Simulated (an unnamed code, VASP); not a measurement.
## One calculation of Mo, two programs

File INCAR:

```
PREC = Accurate ; ENCUT = 520
EDIFF = 1E-6 ; ISMEAR = 0
SIGMA = 0.15 ; LREAL = F
LASPH = T ; NELM = 100
ALGO = Fast ; ISIF = 2
LWAVE = F ; LCHARG = F
GGA = PS ; NBANDS = 36
```

File KPOINTS:

```
Automatic mesh
0
Gamma
  18 18 6
```

The input POSCAR:

```
Mo
1.0
   -1.5710000000      1.5710000000     -1.5710000000
   -1.5710000000     -1.5710000000      1.5710000000
    0.0000000000      7.6982135624      7.6982135624
Mo
4
Direct
    0.0000000000      0.0000000000      0.7142566201
    0.5000000000      0.5000000000      0.1020366600
    0.0000000000      0.0000000000      0.3061099801
    0.5000000000      0.5000000000      0.5101833001
```

Input for the unnamed code:

```yaml
crystal:
  lattice:
    - [-1.571, 1.571, -1.571]
    - [-1.571, -1.571, 1.571]
    - [0.0, 7.6982135624, 7.6982135624]
  atoms:
    - { symbol: Mo, position: [0.0, 0.0, 0.7142566201] }
    - { symbol: Mo, position: [0.5, 0.5, 0.10203666] }
    - { symbol: Mo, position: [0.0, 0.0, 0.3061099801] }
    - { symbol: Mo, position: [0.5, 0.5, 0.5101833001] }
basis:
  ecutwfc: 420
kpoints:
  mp_grid: { grid: [18, 18, 6] }
hamiltonian:
  xc: pbesol
scf:
  occupations: { method: gaussian, width: 0.15 }
output:
  forces: true
  stress: true
  eigenvalues: true
```

Alike in both runs: task single point; functional PBEsol; k mesh 18 × 18 × 6; occupations gaussian, width 0.15 eV; no spin polarisation.

|  | VASP | unnamed code |
| --- | --- | --- |
| version | VASP 6.6.1 | unnamed code |
| potentials or method | VASP PAW PBE potentials, release 64 (Mo_sv) | scalar-relativistic, plane waves, PAW |
| plane-wave cutoff (eV) | 520 | 420 |
| valence electrons in the cell | 56 | 56 |

VASP gave:

| Property | Result |
| --- | --- |
| gap on the k mesh at the Fermi level (eV) | none |
| pressure (GPa) | -11.5 |
| traceless stress, the component that is largest in VASP (GPa) | -0.45 |
| rms of the force components (eV/Å) | 0.227 |

Q: What did the unnamed code give for the same quantities?

A: gap on the k mesh at the Fermi level (eV): none; pressure (GPa): -11.9; traceless stress, the component that is largest in VASP (GPa): -0.41; rms of the force components (eV/Å): 0.228.

VASP's potentials were made for PBE, not for PBEsol. Atom by atom the forces differ by 0.008 eV/Å (rms over components). A gap of «none» marks a metal or a gap that the smearing closes. The functional is the same, so the differences come from potentials, cutoffs and numerics.

How long it took:

|  | unnamed code | VASP |
| --- | --- | --- |
| wall time | 28 s | not given |
| run on | 2 threads | 1 core |
| processor | Intel Xeon Platinum 8259CL (Skylake/Cascade Lake) | Intel Xeon 6975P-C (Granite Rapids) |
| launch command | `dft run input.yaml --threads 2 --pin off --max-ram 5120MiB --backend cpu --events-out ev --progress --plain --runs-dir out` | `mpirun -np 1 vasp_std > vasp.out` |

Each run was timed once on a host shared with other jobs, which can slow it. A time includes anything else that the run computed. The unnamed code was a development build. These times show the scale of the cost.
